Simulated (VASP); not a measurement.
HCl, 24 atoms in the cell. The cell holds a disordered packing, 24 atoms: a = 8.197 Å, b = 8.197 Å, c = 8.197 Å, α = 90.00°, β = 90.00°, γ = 90.00°. 

* Program: VASP 6.6.1
* Task: single point
* Functional: PBEsol
* Potentials or basis: VASP PAW PBE potentials, release 64 (Cl, H)
* Cutoff: 400 eV
* k mesh: 1 × 1 × 1
* Occupations: fermi-dirac, width 0.02 eV
* Spin: no spin polarisation
* Dipole correction: no
* Further INCAR settings: ALGO = Normal; EDIFF = 1e-06; NBANDS = 66

Potentials or basis: VASP PAW PBE potentials, release 64 (Cl, H).

Command:

```sh
$ cat potpaw_PBE.64/Cl/POTCAR potpaw_PBE.64/H/POTCAR > POTCAR
$ mpirun -np 1 vasp_gam > vasp.out
```

Hardware: 1 thread of Intel Xeon 8481C (shared host).

Question: How long does it take, and how much memory?

Answer: It took 43 s on 1 thread of Intel Xeon 8481C, on a shared host, peak memory 0.37 GiB. Counts: scf iterations 16, k points 1.
